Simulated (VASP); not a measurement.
# W9Se19 in VASP: further runs

Runs on W9Se19. Level: PBE. Tasks: single point.

Program: VASP 6.6.1. These are calculated values, not measurements. Logs are shortened: lines on timing, memory, paths and dates and some standing lists are left out, and cuts for length are marked.

### Step 1. The cell of the first run

The cell holds a slab with vacuum, 28 atoms: a = 9.960 Å, b = 9.960 Å, c = 16.150 Å, α = 90.00°, β = 90.00°, γ = 120.00°.

### Step 2. Single point, PBE

INCAR

```
PREC     = Accurate       # precision mode
ENCUT    = 400            # plane-wave cutoff, eV
EDIFF    = 1E-6           # SCF threshold, eV
ISMEAR   = 0              # smearing method
SIGMA    = 0.05           # smearing width, eV
LREAL    = False          # projectors in reciprocal space
LASPH    = True           # aspherical terms in the spheres
NELM     = 120            # most SCF steps
ALGO     = Normal         # electronic algorithm
ISIF     = 2              # what is computed and relaxed
LWAVE    = False          # write WAVECAR
LCHARG   = True           # write CHGCAR
GGA      = PE             # functional
LELF     = True           # ELF
LVHAR    = True         
NBANDS   = 140            # bands
GGA_COMPAT= False        
NELMDL   = -8
```

KPOINTS

```
regular mesh
0
Gamma
  1 1 1
```

POSCAR

```
W9Se19
1.0
    9.9600000000      0.0000000000      0.0000000000
   -4.9800000000      8.6256130000      0.0000000000
    0.0000000000      0.0000000000     16.1500000000
W Se
9 19
Direct
    0.0043087969     -0.0019512816      0.1585221672
   -0.0035135689      0.3257576012      0.1580489783
    0.0043139480      0.6614369321      0.1585783901
    0.3341270893     -0.0053960223      0.1579234675
    0.3400021747      0.3257258354      0.1579221672
    0.3399945027      0.6692492464      0.1580884211
    0.6711510036     -0.0054287156      0.1579582663
    0.6711374039      0.3316332416      0.1579348607
    0.6676926965      0.6614966380      0.1585544272
    0.2261825315      0.1067831353      0.2621047678
    0.2247667918      0.1057920173      0.0540683591
    0.2255761230      0.4400480291      0.2559111455
    0.2254547496      0.4403105031      0.0580761610
    0.2261776335      0.7745522550      0.2622012384
    0.2247813888      0.7739308499      0.0541645820
    0.5588022031      0.1069831211      0.2604102786
    0.5588290496      0.1069432399      0.0553733127
    0.5589076881      0.4395689906      0.2621156656
    0.5599759121      0.4410333503      0.0540886687
    0.5589931666      0.7745465743      0.2622328793
    0.5597846456      0.7739869619      0.0541234056
    0.8912559589      0.1067701507      0.2621995666
    0.8917269004      0.1059144434      0.0541084211
    0.8912338291      0.4395845258      0.2621824768
    0.8917635172      0.4409937010      0.0541611146
    0.8921037660      0.7736990983      0.2611526316
    0.8921151742      0.7736078584      0.0560547368
    0.2263810430      0.4381910016      0.3970635294
```

Potentials or basis: VASP PAW PBE potentials, release 64 (W_sv, Se).

Run with:

```console
$ cat potpaw_PBE.64/W_sv/POTCAR potpaw_PBE.64/Se/POTCAR > POTCAR
$ mpirun -np 1 vasp_gam > vasp.out
```

OUTCAR:

```text
PREC = Accurate
   ENCUT = 400
   EDIFF = 1E-6
   ISMEAR = 0
   LREAL = False
   LASPH = True
   NELM = 120
   ISIF = 2
   GGA = PE
   NELMDL = -8

 ion  position               nearest neighbor table
   1  0.004  0.998  0.159-  23 2.54  10 2.54  11 2.54  22 2.54  27 2.55  26 2.55   7 3.30   4 3.30
                             2 3.30   5 3.30   9 3.35   3 3.35
   2  0.996  0.326  0.158-  22 2.53  24 2.53  12 2.53  23 2.53  25 2.53  13 2.55   7 3.27   8 3.27
                             1 3.30   3 3.31   6 3.42   5 3.42
   3  0.004  0.661  0.159-  25 2.54  15 2.54  24 2.54  14 2.54  27 2.55  26 2.55   4 3.30   8 3.30
                             2 3.31   6 3.31   1 3.35   9 3.35
   4  0.334  0.995  0.158-  15 2.54  11 2.54  10 2.54  14 2.54  16 2.55  17 2.55   5 3.27   6 3.27
                             3 3.30   1 3.30   8 3.36   7 3.36
   5  0.340  0.326  0.158-  12 2.53  18 2.53  10 2.53  11 2.53  19 2.53  13 2.55   8 3.27   4 3.27
                             1 3.30   9 3.30   6 3.42   2 3.42
   6  0.340  0.669  0.158-  20 2.53  14 2.53  12 2.53  21 2.53  15 2.53  13 2.55   7 3.27   4 3.27
                             9 3.30   3 3.31   2 3.42   5 3.42
   7  0.671  0.995  0.158-  21 2.54  23 2.54  20 2.54  22 2.54  16 2.55  17 2.55   6 3.27   2 3.27
                             9 3.30   1 3.30   4 3.36   8 3.36
   8  0.671  0.332  0.158-  25 2.54  19 2.54  18 2.54  24 2.54  16 2.55  17 2.55   5 3.27   2 3.27
                             3 3.30   9 3.30   4 3.36   7 3.36
   9  0.668  0.661  0.159-  21 2.54  18 2.54  20 2.54  19 2.54  27 2.55  26 2.55   7 3.30   8 3.30
                             6 3.30   5 3.30   1 3.35   3 3.35
  10  0.226  0.107  0.262-   5 2.53   4 2.54   1 2.54
  11  0.225  0.106  0.054-   5 2.53   4 2.54   1 2.54
  12  0.226  0.440  0.256-  28 2.28   5 2.53   2 2.53   6 2.53
  13  0.225  0.440  0.058-   5 2.55   2 2.55   6 2.55
  14  0.226  0.775  0.262-   6 2.53   4 2.54   3 2.54
  15  0.225  0.774  0.054-   6 2.53   4 2.54   3 2.54
  16  0.559  0.107  0.260-   8 2.55   4 2.55   7 2.55
  17  0.559  0.107  0.055-   4 2.55   8 2.55   7 2.55
  18  0.559  0.440  0.262-   5 2.53   8 2.54   9 2.54
  19  0.560  0.441  0.054-   5 2.53   8 2.54   9 2.54
  20  0.559  0.775  0.262-   6 2.53   7 2.54   9 2.54
  21  0.560  0.774  0.054-   6 2.53   7 2.54   9 2.54
  22  0.891  0.107  0.262-   2 2.53   7 2.54   1 2.54
  23  0.892  0.106  0.054-   2 2.53   7 2.54   1 2.54
  24  0.891  0.440  0.262-   2 2.53   8 2.54   3 2.54
  25  0.892  0.441  0.054-   2 2.53   8 2.54   3 2.54
  26  0.892  0.774  0.261-   1 2.55   9 2.55   3 2.55
  27  0.892  0.774  0.056-   1 2.55   3 2.55   9 2.55
  28  0.226  0.438  0.397-  12 2.28

  LATTYP: Found a hexagonal cell.
 ALAT       =     9.9600000000
 C/A-ratio  =     1.6214859438

  Lattice vectors:

 A1 = (   9.9600000000,   0.0000000000,   0.0000000000)
 A2 = (  -4.9800000000,   8.6256130000,   0.0000000000)
 A3 = (   0.0000000000,   0.0000000000,  16.1500000000)

Analysis of symmetry for initial positions (statically):
=====================================================================
 Subroutine PRICEL returns:
 Original cell was already a primitive cell.

 Routine SETGRP: Setting up the symmetry group for a
 hexagonal supercell.

 Subroutine GETGRP returns: Found  1 space group operations
 (whereof  1 operations were pure point group operations)
 out of a pool of 24 trial point group operations.

The static configuration has the point symmetry C_1 .

Analysis of symmetry for dynamics (positions and initial velocities):
=====================================================================
 Subroutine PRICEL returns:
 Original cell was already a primitive cell.

 Routine SETGRP: Setting up the symmetry group for a
 hexagonal supercell.

 Subroutine GETGRP returns: Found  1 space group operations
 (whereof  1 operations were pure point group operations)
 out of a pool of 24 trial point group operations.

The dynamic configuration has the point symmetry C_1 .

 Subroutine INISYM returns: Found  1 space group operations
 (whereof  1 operations are pure point group operations),
 and found     1 'primitive' translations

----------------------------------------------------------------------------------------

                                     Primitive cell

  volume of cell :    1387.4644

  direct lattice vectors                    reciprocal lattice vectors
     9.960000000  0.000000000  0.000000000     0.100401606  0.057966895  0.000000000
    -4.980000000  8.625613000  0.000000000     0.000000000  0.115933789  0.000000000
     0.000000000  0.000000000 16.150000000     0.000000000  0.000000000  0.061919505

  length of vectors
     9.960000000  9.959999981 16.150000000     0.115933789  0.115933789  0.061919505

  position of ions in fractional coordinates (direct lattice)
     0.004308797  0.998048718  0.158522167
     0.996486431  0.325757601  0.158048978
     0.004313948  0.661436932  0.158578390
     0.334127089  0.994603978  0.157923467
     0.340002175  0.325725835  0.157922167
     0.339994503  0.669249246  0.158088421
[... 20 lines left out ...]
     0.892115174  0.773607858  0.056054737
     0.226381043  0.438191002  0.397063529

  ion indices of the primitive-cell ions
   primitive index   ion index
                 1           1
                 2           2
                 3           3
                 4           4
                 5           5
                 6           6
[... 20 lines left out ...]
                27          27
                28          28

----------------------------------------------------------------------------------------

 KPOINTS: regular mesh

Automatic generation of k-mesh.
 Grid dimensions read from file:
 generate k-points for:    1    1    1

 Generating k-lattice:

  Cartesian coordinates                     Fractional coordinates (reciprocal lattice)
     0.100401606  0.057966895  0.000000000     1.000000000  0.000000000  0.000000000
     0.000000000  0.115933789  0.000000000     0.000000000  1.000000000  0.000000000
     0.000000000  0.000000000  0.061919505     0.000000000  0.000000000  1.000000000

  Length of vectors
     0.115933789  0.115933789  0.061919505

  Shift w.r.t. Gamma in fractional coordinates (k-lattice)
     0.000000000  0.000000000  0.000000000

 Subroutine IBZKPT returns following result:
 ===========================================

 Found      1 irreducible k-points:

 Following reciprocal coordinates:
            Coordinates               Weight
  0.000000  0.000000  0.000000      1.000000
   k-points           NKPTS =      1   k-points in BZ     NKDIM =      1   number of bands    NBANDS=    140
   number of dos      NEDOS =    301   number of ions     NIONS =     28
   total plane-waves  NPLWV = 529200
   dimension x,y,z NGX =    70 NGY =   70 NGZ =  108
   dimension x,y,z NGXF=   140 NGYF=  140 NGZF=  216
   ions per type =               9  19
   NGX,Y,Z   is equivalent  to a cutoff of  11.68, 11.68, 11.12 a.u.
   NGXF,Y,Z  is equivalent  to a cutoff of  23.37, 23.37, 22.23 a.u.
 SYSTEM =  unknown system
   PREC   = accura    normal or accurate (medium, high low for compatibility)
   ISTART =      0    job   : 0-new  1-cont  2-samecut
   ICHARG =      2    charge: 1-file 2-atom 10-const
   ISPIN  =      1    spin polarized calculation?
   LNONCOLLINEAR =      F non collinear calculations
   LSORBIT =      F    spin-orbit coupling
   LASPH  =      T    aspherical Exc in radial PAW
   ENCUT  =  400.0 eV  29.40 Ry    5.42 a.u.  16.24 16.24 26.34*2*pi/ulx,y,z
   NELM   =    120;   NELMIN=  2; NELMDL= -8     # of ELM steps
   EDIFF  = 0.1E-05   stopping-criterion for ELM
   LREAL  =      F    real-space projection
   EDIFFG = 0.1E-04   stopping-criterion for IOM
   NSW    =      0    number of steps for IOM
   IBRION =     -1    ionic relax: 0-MD 1-quasi-New 2-CG
   NFREE  =      0    steps in history (QN), initial steepest desc. (CG)
   ISIF   =      2    stress and relaxation
   ISYM   =      2    0-nonsym 1-usesym 2-fastsym
   POTIM  = 0.5000    time-step for ionic-motion
   TEBEG  =    0.0;   TEEND  =   0.0 temperature during run
   PSTRESS=    0.0 pullay stress
   NELECT =     240.0000    total number of electrons
   NUPDOWN=      -1.0000    fix difference up-down
   EMIN   =  10.00;   EMAX   =-10.00  energy-range for DOS
   EFERMI =   0.00;   METHOD = LEGACY
   ISMEAR =     0;   SIGMA  =   0.05  broadening in eV -4-tet -1-fermi 0-gaus
   EFERMI_NEDOS =   21; number of points for ismear=-14 and -15
   IALGO  =     38    algorithm
   IMIX   =      4    mixing-type and parameters
     AMIX     =   0.40;   BMIX     =  1.00
     AMIX_MAG =   1.60;   BMIX_MAG =  1.00
  volume/ion in A,a.u.               =      49.55       334.40
  Fermi-wavevector in a.u.,A,eV,Ry     =   0.912161  1.723734 11.320550  0.832037
  Thomas-Fermi vector in A             =   2.036524
   LORBIT       =      0    0 simple, 1 ext, 2 COOP (PROOUT), +10 PAW based schemes
   GGA     = PE    functional components
   LHFCALC =     F    Hartree Fock is set to
   AEXX    =    0.0000 exact exchange contribution
   IVDW    =     0    specifies the selected vdW correction
   LEPSILON=     F    determine dielectric tensor
   LRPA    =     F    only Hartree local field effects (RPA)
 non-spin polarized calculation
 Gauss-broadening in eV      SIGMA  =   0.05
  energy-cutoff  :      400.00
  volume of cell :     1387.46
 maximum number of plane-waves:     12603
 NGX is ok and might be reduce to    70
   NGX = 33   NGY = 33   NGZ = 53

 number of electron     239.9999986 magnetization

 Free energy of the ion-electron system (eV)
  ---------------------------------------------------
  ext. energy  EPLUGINS =         0.00000000
  ---------------------------------------------------
  free energy    TOTEN  =      -196.46810030 eV

  energy without entropy =     -196.46810030  energy(sigma->0) =     -196.46810030

 E-fermi :  -0.2417     XC(G=0):  -5.1344

 val. band max:       -0.6167931379   @ k =   0.0000   0.0000   0.0000
 cond. band min:       0.7793471981   @ k =   0.0000   0.0000   0.0000
 fundamental gap:      1.3961403360
 Fermi energy:        -0.2417384211

 k-point     1 :       0.0000    0.0000    0.0000
  band No.  band energies     occupation
      1     -74.7137      2.00000
      2     -74.7092      2.00000
      3     -74.7085      2.00000
      4     -74.7079      2.00000
      5     -74.7068      2.00000
      6     -74.7058      2.00000
[... 124 lines left out ...]
    131       1.5952      0.00000
    132       1.5959      0.00000
 [bands above 132 left out]

------------------------ aborting loop because EDIFF is reached ----------------------------------------

  FORCE on cell =-STRESS in cart. coord.  units (eV):
  Direction    XX          YY          ZZ          XY          YZ          ZX
  --------------------------------------------------------------------------------------
  -------------------------------------------------------------------------------------
  Total        5.5588763      5.5535874      1.1922959     -0.0029445      0.0270333     -0.0362660
  in kB        6.4191239      6.4130166      1.3768062     -0.0034002      0.0312168     -0.0418783
  external PRESSURE =       4.7363156 kB  Pullay stress =       0.0000000 kB

 VOLUME and BASIS-vectors are now :
 -----------------------------------------------------------------------------
  energy-cutoff  :      400.00
  volume of cell :     1387.46
      direct lattice vectors                 reciprocal lattice vectors
     9.960000000  0.000000000  0.000000000     0.100401606  0.057966895  0.000000000
    -4.980000000  8.625613000  0.000000000     0.000000000  0.115933789  0.000000000
     0.000000000  0.000000000 16.150000000     0.000000000  0.000000000  0.061919505

 POSITION                                       TOTAL-FORCE (eV/Angst)
 -----------------------------------------------------------------------------------
     -4.92737      8.60878      2.56013         0.004637      0.000329      0.000773
      8.30273      2.80986      2.55249        -0.000696      0.000294      0.003370
     -3.25099      5.70530      2.56104         0.002968     -0.000319      0.003372
     -1.62522      8.57907      2.55046         0.000757     -0.002455      0.002828
      1.76431      2.80959      2.55044        -0.003266      0.000443      0.000590
      0.05348      5.77268      2.55313        -0.002440     -0.002157      0.004601
[... 20 lines left out ...]
      5.03290      6.67284      0.90528        -0.001260      0.000771     -0.043731
      0.07256      3.77967      6.41258        -0.011215      0.010324      0.036468
 -----------------------------------------------------------------------------------
    total drift:                                0.000688      0.000212      0.001818

  FREE ENERGIE OF THE ION-ELECTRON SYSTEM (eV)
  ---------------------------------------------------
  free  energy   TOTEN  =      -196.4681003020 eV

  energy  without entropy=     -196.4681003020  energy(sigma->0) =     -196.46810030
```

Wall time 5.4 min (1 thread of Intel Xeon 6975P-C (Granite Rapids), shared host); peak memory 0.95 GiB.

What came out:

- Free energy: -196.4681 eV
- Largest force: 0.050 eV/Å

Forces in eV/Å, atoms in the order of the input:
```
W    0.005  0.000  0.001
W   -0.001  0.000  0.003
W    0.003  0.000  0.003
W    0.001 -0.002  0.003
W   -0.003  0.000  0.001
W   -0.002 -0.002  0.005
W   -0.004  0.005  0.001
W    0.002  0.003  0.002
W    0.006 -0.008 -0.002
Se   0.001  0.000  0.050
Se  -0.002 -0.003 -0.048
Se  -0.002  0.001 -0.006
Se   0.002 -0.001 -0.045
Se  -0.002 -0.003  0.044
Se  -0.002  0.001 -0.047
Se   0.001 -0.002  0.043
Se   0.000 -0.001 -0.044
Se   0.004  0.001  0.049
Se   0.000  0.003 -0.047
Se   0.002 -0.002  0.045
Se   0.002  0.002 -0.045
Se   0.000 -0.001  0.044
Se   0.001 -0.001 -0.045
Se  -0.001  0.002  0.046
Se   0.001  0.001 -0.049
Se   0.002 -0.003  0.044
Se  -0.001  0.001 -0.044
Se  -0.011  0.010  0.036
```

Levels at points of the mesh, in eV from the Fermi level:
```csv
k point,band 118,band 119,band 120,band 121,band 122,band 123
"(0.00, 0.00, 0.00)",-0.70,-0.38,-0.38,1.02,1.02,1.12
```

Caveat: the k points lie up to 0.73 Å⁻¹ apart; spin-orbit coupling is left out, which moves the levels of the heavy elements.

### Step 3. Single point, PBE

INCAR

```
SYSTEM = W9Se19
PREC = Accurate
ENCUT = 400
EDIFF = 1E-6
ISMEAR = 0
SIGMA = 0.05
LREAL = .FALSE.
LASPH = .TRUE.
NELM = 120
ALGO = Normal
ISIF = 2
LWAVE = .FALSE.
LCHARG = .FALSE.
GGA = PE
NBANDS = 140
GGA_COMPAT = .FALSE.
NELMDL = -8
```

KPOINTS

```
Automatic mesh
0
G
  1 1 1
  0 0 0
```

POSCAR is that of step 2.

Potentials or basis: VASP PAW PBE potentials, release 64 (W_sv, Se).

Run with:

```console
$ cat potpaw_PBE.64/W_sv/POTCAR potpaw_PBE.64/Se/POTCAR > POTCAR
$ mpirun -np 1 vasp_gam > vasp.out
```

Run time: 5.5 min. Hardware: 1 thread of Intel Xeon 6975P-C (Granite Rapids), shared host; peak memory 0.95 GiB.

It converged, with:

```
Free energy   : -196.4681 eV
Largest force : 0.050 eV/Å
```

Forces on the atoms (eV/Å):
```
W    0.005  0.000  0.001
W   -0.001  0.000  0.003
W    0.003  0.000  0.003
W    0.001 -0.002  0.003
W   -0.003  0.000  0.001
W   -0.002 -0.002  0.005
W   -0.004  0.005  0.001
W    0.002  0.003  0.002
W    0.006 -0.008 -0.002
Se   0.001  0.000  0.050
Se  -0.002 -0.003 -0.048
Se  -0.002  0.001 -0.006
Se   0.002 -0.001 -0.045
Se  -0.002 -0.003  0.044
Se  -0.002  0.001 -0.047
Se   0.001 -0.002  0.043
Se   0.000 -0.001 -0.044
Se   0.004  0.001  0.049
Se   0.000  0.003 -0.047
Se   0.002 -0.002  0.045
Se   0.002  0.002 -0.045
Se   0.000 -0.001  0.044
Se   0.001 -0.001 -0.045
Se  -0.001  0.002  0.046
Se   0.001  0.001 -0.049
Se   0.002 -0.003  0.044
Se  -0.001  0.001 -0.044
Se  -0.011  0.010  0.036
```

Levels at points of the mesh, in eV from the Fermi level:
```csv
k point,band 117,band 118,band 119,band 120,band 121,band 122,band 123,band 124
"(0.00, 0.00, 0.00)",-0.71,-0.70,-0.38,-0.38,1.02,1.02,1.12,1.60
```

Caveat: the k points lie up to 0.73 Å⁻¹ apart; spin-orbit coupling is left out, which moves the levels of the heavy elements.
